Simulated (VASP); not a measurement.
Input of a VASP 6.6.1 run:

INCAR

```
SYSTEM = Ta4In
PREC = Accurate
ENCUT = 500
EDIFF = 1E-6
ISMEAR = 0
SIGMA = 0.2
LREAL = .False.
LASPH = .True.
NELM = 120
ALGO = Normal
ISIF = 2
LWAVE = .False.
LCHARG = .True.
GGA = PE
LELF = .True.
LVHAR = .True.
NBANDS = 36
GGA_COMPAT = .False.
```

The input KPOINTS:

```
Automatic mesh
0
Gamma
  5 5 2
  0 0 0
```

File POSCAR:

```
Ta4In
1.0
    4.6827873302      0.0000000000      0.0000000000
   -2.3413936651      4.0554127885      0.0000000000
    0.0000000000      0.0000000000      5.6810586684
Ta In
4 1
Direct
    0.3333333333      0.6666666667      0.7550566322
    0.3333333333      0.6666666667      0.2449433678
    0.6666666667      0.3333333333      0.2449433678
    0.6666666667      0.3333333333      0.7550566322
    0.0000000000      0.0000000000      0.5000000000
```

Potentials or basis: VASP PAW PBE potentials, release 64 (Ta_pv, In_d).

Run with:

```console
$ cat potpaw_PBE.64/Ta_pv/POTCAR potpaw_PBE.64/In_d/POTCAR > POTCAR
$ mpirun -np 1 vasp_std > vasp.out
```

(1) What does it give for the largest force?

(2) Estimate the band gap on the k mesh.

(3) Predict the pressure.

## Answers

(1) 0.018 eV/Å.

(2) zero (an odd number of electrons rules out a gap without spin polarisation).

(3) 0.3 GPa.

Caveat: the k points lie up to 0.55 Å⁻¹ apart, too coarse for converged energies and pressures of a metal; spin-orbit coupling is left out, which moves the levels of the heavy elements.

Time and hardware: a run of the PBE single point behind this (5 atoms in its input) took 43 s on one MPI rank of Intel Xeon 8481C. The host was shared with other jobs, which can slow a run.
